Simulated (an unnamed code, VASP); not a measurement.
**SnO: VASP beside the unnamed code**

```xyz
4
Lattice="3.7623 0.0000 0.0000 0.0000 3.7623 0.0000 0.0000 0.0000 4.6713" Properties=species:S:1:pos:R:3 pbc="T T T"
Sn    1.8811    0.0000    1.1482
Sn    0.0000    1.8811    3.5231
O     0.0000    0.0000    0.0000
O     1.8811    1.8811    0.0000
```

Alike in both runs: functional LDA; k mesh 6 × 6 × 4; occupations gaussian, width 0.1 eV; no spin polarisation.

The unnamed code relaxed the structure, and its values are those at the end. VASP's run is a single point on that final structure, the one shown.

|  | VASP | unnamed code |
| --- | --- | --- |
| version | VASP 6.6.1 | unnamed code |
| potentials or method | VASP PAW LDA potentials, release 64 (Sn_d, O) | scalar-relativistic, plane waves, PAW |
| plane-wave cutoff (eV) | 600 | 420 |
| valence electrons in the cell | 40 | 40 |

|  | VASP | unnamed code | unnamed code less VASP |
| --- | --- | --- | --- |
| gap on the k mesh at the Fermi level (eV) | none | none | - |
| pressure (GPa) | 0.1 | -0.3 | -0.44 |
| rms of the force components (eV/Å) | 0.053 | 0.003 | -0.0501 |

The unnamed code warns that its potentials were made for another functional, while VASP's fit it. LDA's correlation is that of Perdew and Zunger in VASP and of Perdew and Wang (1992) in the unnamed code. A gap of «none» marks a metal or a gap that the smearing closes.

How long it took:

- unnamed code: 19 s of wall time on 2 threads of an Intel Xeon at 2.6 GHz (Ice Lake), started by `dft run input.yaml --threads 2 --pin off --max-ram 6144MiB --backend cpu --events-out ev --progress --plain --runs-dir out`.

Each run was timed once on a shared host, so it is rough. The unnamed code's time covers its whole relaxation, of 5 steps. The unnamed code was a development build.
